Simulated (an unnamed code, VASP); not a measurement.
**Al3GaN4 in VASP and in the unnamed code**

POSCAR

```
Al3GaN4
1.0
    4.4012372935      0.0000000000      0.0000000000
    0.0000000000      4.4012372935      0.0000000000
    0.0000000000      0.0000000000      4.4012372935
Al Ga N
3 1 4
Direct
    0.5000000000      0.5000000000      0.0000000000
    0.5000000000      0.0000000000      0.5000000000
    0.0000000000      0.5000000000      0.5000000000
    0.0000000000      0.0000000000      0.0000000000
    0.7444581597      0.7444581597      0.2555418403
    0.7444581597      0.2555418403      0.7444581597
    0.2555418403      0.7444581597      0.7444581597
    0.2555418403      0.2555418403      0.2555418403
```

File INCAR.step1:

```
  PREC = Accurate
  ENCUT = 1460
  ISMEAR = 0
  SIGMA = 0.05
  LREAL = F
  LASPH = T
  NELM = 120
  NBANDS = 31
  GGA = PE
  ALGO = Normal
  EDIFF = 1E-5
  LWAVE = T
  LCHARG = F
  GGA_COMPAT = F
```

Contents of INCAR.step2:

```
  PREC = Accurate
  ENCUT = 1460
  EDIFF = 1E-6
  ISMEAR = 0
  SIGMA = 0.05
  LREAL = F
  LASPH = T
  NELM = 120
  ALGO = Normal
  ISIF = 2
  LWAVE = F
  LCHARG = T
  METAGGA = R2SCAN
  LMIXTAU = T
  LELF = T
  LVHAR = T
  NBANDS = 31
  ISTART = 1
  GGA_COMPAT = F
```

File KPOINTS:

```
regular mesh
0
Gamma
  6 6 6
```

Input for the unnamed code:

```yaml
crystal:
  lattice:
    - [4.4012372935, 0.0, 0.0]
    - [0.0, 4.4012372935, 0.0]
    - [0.0, 0.0, 4.4012372935]
  atoms:
    - { symbol: Al, position: [0.5, 0.5, 0.0] }
    - { symbol: Al, position: [0.5, 0.0, 0.5] }
    - { symbol: Al, position: [0.0, 0.5, 0.5] }
    - { symbol: Ga, position: [0.0, 0.0, 0.0] }
    - { symbol: "N", position: [0.7444581597, 0.7444581597, 0.2555418403] }
    - { symbol: "N", position: [0.7444581597, 0.2555418403, 0.7444581597] }
    - { symbol: "N", position: [0.2555418403, 0.7444581597, 0.7444581597] }
    - { symbol: "N", position: [0.2555418403, 0.2555418403, 0.2555418403] }
basis:
  ecutwfc: 500
kpoints:
  mp_grid: { grid: [6, 6, 6] }
hamiltonian:
  xc: r2scan
scf:
  occupations: { method: gaussian, width: 0.05 }
output:
  forces: true
  stress: true
  eigenvalues: true
```

Alike in both runs: task single point; functional r2SCAN; k mesh 6 × 6 × 6; occupations gaussian, width 0.05 eV; no spin polarisation.

```csv
,VASP,unnamed code
version,VASP 6.6.1,unnamed code
potentials or method,"VASP PAW PBE potentials, release 64 (Al, Ga_d, N_h)","scalar-relativistic, plane waves, PAW"
plane-wave cutoff (eV),1460,500
valence electrons in the cell,42,42
```

The unnamed code gave:

| Property | Result |
| --- | --- |
| gap on the k mesh at the Fermi level (eV) | 4.01 |
| least direct gap on the mesh (eV) | 4.01 |
| pressure (GPa) | 0.0 |
| rms of the force components (eV/Å) | 0.000 |

Problem. Which values does VASP return?

Solution. gap on the k mesh at the Fermi level (eV): 4.00; least direct gap on the mesh (eV): 4.00; pressure (GPa): -0.1; rms of the force components (eV/Å): 0.031.

VASP's potentials were made for PBE, not for r2SCAN. Atom by atom the forces differ by 0.031 eV/Å (rms over components). The functional is the same, so the differences come from potentials, cutoffs and numerics.

Run times:

- unnamed code: 11 s of wall time on 2 threads of an Intel Xeon Platinum 8259CL (Skylake/Cascade Lake), started by `dft run input.yaml --threads 2 --pin off --max-ram 5120MiB --backend cpu --events-out ev --progress --plain --runs-dir out`.

Each time is that of a single run on a shared host, so it is rough. A run may also have computed things that aren't shown. The unnamed code was a development build.
